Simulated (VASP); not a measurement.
**Mg: single point with PBEsol+D3(BJ)**

Mg:

```
Mg
1.0
     2.77182    0.00000    0.00000
    -1.38591    2.40047    0.00000
     0.00000    0.00000    4.47510
Mg
2
Direct
  0.33333 0.66667 0.25000
  0.66667 0.33333 0.75000
```

```yaml
Program: VASP 6.6.1
Task: single point
Functional: PBEsol
Dispersion: D3(BJ)
Potentials_or_basis: VASP PAW PBE potentials, release 64 (Mg)
Cutoff: 600 eV
k_mesh: 18 × 18 × 10
Occupations: gaussian, width 0.1 eV
Spin: no spin polarisation
```

| Item | Value |
| --- | --- |
| Pressure | 30.6 GPa |
| Band gap on the k mesh | zero (bands 2 and 3 overlap by 2.14 eV) |
| Dispersion energy per atom | -0.409 eV |

Levels at points of the mesh, in eV from the Fermi level:
```csv
k point,band 1,band 2,band 3,band 4,band 5,band 6,band 7
"(0.00, 0.00, 0.00)",-9.01,-2.37,-1.19,13.55,13.55,14.60,14.66
"(0.50, 0.00, 0.00)",-2.98,-2.56,3.12,3.45,4.65,4.79,9.47
"(0.00, 0.00, 0.50)",-7.15,-7.15,6.54,6.54,14.35,14.35,14.35
"(0.50, 0.00, 0.50)",-1.59,-1.59,-0.37,-0.37,9.53,9.53,10.79
```

It took 36 s on 1 thread of Intel(R) Xeon(R) Processor (Emerald Rapids) (shared host), peak memory 0.22 GiB.

Caveat: the cell stands under pressure; the PAW data sets were made with another functional, which shifts forces and pressure a little.
